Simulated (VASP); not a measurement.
# Y (Fd-3m) in VASP: a series of runs, part 2 of 2

VASP 6.6.1.

### Step 5. Single point, PBE (33.92 Å³/atom)

This run uses another cell than the first one, of 33.92 Å³/atom.

File INCAR:

```
SYSTEM = Y
PREC = Accurate ; ENCUT = 520
EDIFF = 1E-7 ; ISMEAR = -1
SIGMA = 0.1 ; LREAL = .False.
LASPH = .True. ; NELM = 100
ALGO = Normal ; ISIF = 2
LWAVE = .False. ; LCHARG = .False.
GGA = PE ; NBANDS = 18
```

File KPOINTS:

```
Automatic mesh
0
Gamma
  11 11 11
  0 0 0
```

File POSCAR:

```
Y
1.0
    0.0000000000      3.2371752837      3.2371752837
    3.2371752837      0.0000000000      3.2371752837
    3.2371752837      3.2371752837      0.0000000000
Y
2
Direct
   -0.1250000000     -0.1250000000     -0.1250000000
    0.1250000000      0.1250000000      0.1250000000
```

Potentials or basis: VASP PAW PBE potentials, release 64 (Y_sv).

Started as:

```console
$ cat potpaw_PBE.64/Y_sv/POTCAR > POTCAR
$ mpirun -np 1 vasp_std > vasp.out
```

OUTCAR:

```text
SYSTEM = Y
   PREC = Accurate
   ENCUT = 520
   EDIFF = 1E-7
   ISMEAR = -1
   LREAL = .False.
   LASPH = .True.
   NELM = 100
   ISIF = 2
   GGA = PE

 ion  position               nearest neighbor table
   1  0.875  0.875  0.875-   2 2.80   2 2.80   2 2.80   2 2.80
   2  0.125  0.125  0.125-   1 2.80   1 2.80   1 2.80   1 2.80

  LATTYP: Found a face centered cubic cell.
 ALAT       =     6.4743505674

  Lattice vectors:

 A1 = (   0.0000000000,   3.2371752837,   3.2371752837)
 A2 = (   3.2371752837,   0.0000000000,   3.2371752837)
 A3 = (   3.2371752837,   3.2371752837,   0.0000000000)

Analysis of symmetry for initial positions (statically):
=====================================================================
 Subroutine PRICEL returns:
 Original cell was already a primitive cell.

 Routine SETGRP: Setting up the symmetry group for a
 face centered cubic supercell.

 Subroutine GETGRP returns: Found 48 space group operations
 (whereof 12 operations were pure point group operations)
 out of a pool of 48 trial point group operations.

The static configuration has the point symmetry D_3d.
 The point group associated with its full space group is O_h .

Analysis of symmetry for dynamics (positions and initial velocities):
=====================================================================
 Subroutine PRICEL returns:
 Original cell was already a primitive cell.

 Routine SETGRP: Setting up the symmetry group for a
 face centered cubic supercell.

 Subroutine GETGRP returns: Found 48 space group operations
 (whereof 12 operations were pure point group operations)
 out of a pool of 48 trial point group operations.

The dynamic configuration has the point symmetry D_3d.
 The point group associated with its full space group is O_h .

 Subroutine INISYM returns: Found 48 space group operations
 (whereof 12 operations are pure point group operations),
 and found     1 'primitive' translations

----------------------------------------------------------------------------------------

[... 112 lines left out ...]
     AMIX_MAG =   1.60;   BMIX_MAG =  1.00
  volume/ion in A,a.u.               =      33.92       228.93
  Fermi-wavevector in a.u.,A,eV,Ry     =   1.124707  2.125389 17.210914  1.264966
  Thomas-Fermi vector in A             =   2.261381
   LORBIT       =      0    0 simple, 1 ext, 2 COOP (PROOUT), +10 PAW based schemes
   GGA     = PE    functional components
   LHFCALC =     F    Hartree Fock is set to
   AEXX    =    0.0000 exact exchange contribution
   IVDW    =     0    specifies the selected vdW correction
   LEPSILON=     F    determine dielectric tensor
   LRPA    =     F    only Hartree local field effects (RPA)
 non-spin polarized calculation
  energy-cutoff  :      520.00
  volume of cell :       67.85
 maximum number of plane-waves:      1851
 NGX is ok and might be reduce to    36

 number of electron      22.0000000 magnetization

 Free energy of the ion-electron system (eV)
  ---------------------------------------------------
  ext. energy  EPLUGINS =         0.00000000
  ---------------------------------------------------
  free energy    TOTEN  =        -8.74493428 eV

  energy without entropy =       -8.62365687  energy(sigma->0) =       -8.68429557

 E-fermi :   2.4392     XC(G=0):  -9.0973

 val. band max:        2.4316858029   @ k =  -0.3636   0.3636   0.1818
 cond. band min:       2.4779856568   @ k =  -0.4545   0.2727   0.0000
 fundamental gap:      0.0462998539
 Fermi energy:         2.4391734452

 k-point     1 :       0.0000    0.0000    0.0000
  band No.  band energies     occupation
      1     -40.7057      2.00000
      2     -40.0528      2.00000
      3     -21.0406      2.00000
      4     -21.0406      2.00000
      5     -21.0406      2.00000
      6     -19.9470      2.00000
[... 481 lines left out ...]
      5     -20.9688      2.00000
      6     -20.0194      2.00000
[... 10 lines left out ...]
     17       5.1562      0.00000
     18       7.5587      0.00000

 [... further k-points ...]

------------------------ aborting loop because EDIFF is reached ----------------------------------------

  FORCE on cell =-STRESS in cart. coord.  units (eV):
  Direction    XX          YY          ZZ          XY          YZ          ZX
  --------------------------------------------------------------------------------------
  -------------------------------------------------------------------------------------
  Total        1.6184985      1.6184985      1.6184985     -0.0000000     -0.0000000      0.0000000
  in kB       38.2203133     38.2203133     38.2203133     -0.0000000     -0.0000000      0.0000000
  external PRESSURE =      38.2203133 kB  Pullay stress =       0.0000000 kB

 VOLUME and BASIS-vectors are now :
 -----------------------------------------------------------------------------
  energy-cutoff  :      520.00
  volume of cell :       67.85
      direct lattice vectors                 reciprocal lattice vectors
     0.000000000  3.237175284  3.237175284    -0.154455646  0.154455646  0.154455646
     3.237175284  0.000000000  3.237175284     0.154455646 -0.154455646  0.154455646
     3.237175284  3.237175284  0.000000000     0.154455646  0.154455646 -0.154455646

 POSITION                                       TOTAL-FORCE (eV/Angst)
 -----------------------------------------------------------------------------------
      5.66506      5.66506      5.66506         0.000000      0.000000      0.000000
      0.80929      0.80929      0.80929        -0.000000     -0.000000     -0.000000
 -----------------------------------------------------------------------------------
    total drift:                                0.000000      0.000000      0.000000

  FREE ENERGIE OF THE ION-ELECTRON SYSTEM (eV)
  ---------------------------------------------------
  free  energy   TOTEN  =        -8.7449342758 eV

  energy  without entropy=       -8.6236568714  energy(sigma->0) =       -8.68429557
```

stdout:

```text
POSCAR found type information on POSCAR Y
 POSCAR found :  1 types and       2 ions
 scaLAPACK will be used
 LDA part: xc-table for (Slater+PW92), standard interpolation
 POSCAR, INCAR and KPOINTS ok, starting setup
 FFT: planning ... GRIDC
 FFT: planning ... GRID_SOFT
 FFT: planning ... GRID
 WAVECAR not read
 entering main loop
```

Wall time 3.3 min (1 thread of Oxide Virtual Turin-like, shared host); peak memory 0.21 GiB.

What came out:

```
Free energy            : -8.7449 eV
Pressure               : 3.8 GPa
Band gap on the k mesh : zero (bands 11 and 12 overlap by 0.90 eV)
```

Levels at points of the mesh, in eV from the Fermi level:
| k point | band 8 | band 9 | band 10 | band 11 | band 12 | band 13 | band 14 | band 15 |
| --- | --- | --- | --- | --- | --- | --- | --- | --- |
| (0.00, 0.00, 0.00) | -22.39 | -3.83 | -0.31 | -0.31 | 0.69 | 0.69 | 0.69 | 2.60 |

Caveat: the cell stands under pressure.

### Step 6. Overview

```csv
cell,gap on the mesh (eV),pressure (GPa)
"a = 4.231 Å, angles 60.0°, 2 atoms",none,10.2
"a = 4.411 Å, angles 60.0°, 2 atoms",none,5.9
"a = 4.578 Å, angles 60.0°, 2 atoms",none,3.8
```

Alike in all rows: task single point; level PBE; potentials or basis VASP PAW PBE potentials, release 64 (Y_sv); no spin polarisation; k mesh 11 × 11 × 11; cutoff (eV) 520; smearing fermi-dirac 0.1 eV.

Caveats: the cell stands under pressure.

Absolute energies hang on the potentials; compare differences alone.

The gap in the log of VASP goes by the Fermi energy; the results here count the filled bands.